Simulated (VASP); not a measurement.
A run of VASP 6.6.1:

File INCAR:

```
SYSTEM = Sn
ALGO     = Normal         ! electronic algorithm
EDIFF    = 1E-6           ! SCF threshold, eV
ENCUT    = 500            ! plane-wave cutoff, eV
GGA_COMPAT= .False.      
ISIF     = 2              ! what is computed and relaxed
ISMEAR   = -1             ! smearing method
LASPH    = .True.         ! aspherical terms in the spheres
LCHARG   = .False.        ! write CHGCAR
LREAL    = .False.        ! projectors in reciprocal space
LWAVE    = .False.        ! write WAVECAR
NBANDS   = 13             ! bands
NELM     = 120            ! most SCF steps
PREC     = Accurate       ! precision mode
SIGMA    = 0.05           ! smearing width, eV
```

Contents of KPOINTS:

```
k-points
0
Gamma
  15 15 15
  0 0 0
```

File POSCAR:

```
Sn
1.0
   -1.8513820607      1.8513820607      1.8513820607
    1.8513820607     -1.8513820607      1.8513820607
    1.8513820607      1.8513820607     -1.8513820607
Sn
1
Direct
    0.0000000000      0.0000000000      0.0000000000
```

Potentials or basis: VASP PAW LDA potentials, release 64 (Sn_d).

The run is started by

```bash
$ cat potpaw_LDA.64/Sn_d/POTCAR > POTCAR
$ mpirun -np 1 vasp_std > vasp.out
```

Hardware: 1 thread of AMD EPYC (Zen 3), on a shared host.

Question: How long does it take, and how much memory?

Answer: Run time: 25 s on 1 thread of AMD EPYC (Zen 3), on a shared host, peak memory 0.12 GiB. Counts: scf iterations 10, k points 120.
